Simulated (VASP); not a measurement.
Input of a VASP 6.6.1 run:

File INCAR:

```
SYSTEM = CsI
ALGO = Normal ; EDIFF = 1E-8
ENCUT = 400 ; GGA = PE
GGA_COMPAT = .FALSE. ; ISIF = 2
ISMEAR = -1 ; LASPH = .TRUE.
LCHARG = .FALSE. ; LEFG = .TRUE.
LREAL = .FALSE. ; LWAVE = .FALSE.
NBANDS = 15 ; NELM = 120
PREC = Accurate ; SIGMA = 0.02
```

The input KPOINTS:

```
Automatic mesh
0
Gamma
  6 6 6
  0.5 0.5 0.5
```

POSCAR

```
CsI
1.0
    4.5667000000      0.0000000000      0.0000000000
    0.0000000000      4.5667000000      0.0000000000
    0.0000000000      0.0000000000      4.5667000000
Cs I
1 1
Direct
    0.0000000000      0.0000000000      0.0000000000
    0.5000000000      0.5000000000      0.5000000000
```

Potentials or basis: VASP PAW PBE potentials, release 64 (Cs_sv, I).

The run is started by

```sh
$ cat potpaw_PBE.64/Cs_sv/POTCAR potpaw_PBE.64/I/POTCAR > POTCAR
$ mpirun -np 1 vasp_std > vasp.out
```

Task: What does it give for the pressure?

Result: 0.8 GPa.

Task: Estimate the band gap on the k mesh.

Result: 4.48 eV (least direct gap 4.52 eV).

Caveat: spin-orbit coupling is left out, which moves the levels of the heavy elements; a shifted mesh leaves out Γ, where band edges can lie. A k mesh can miss the band edges.

Time and hardware: the VASP run behind this (2 atoms in its input) took 11 s (wall time) on one MPI rank of AMD EPYC 7R13 (Zen 3). The host was shared with other jobs.
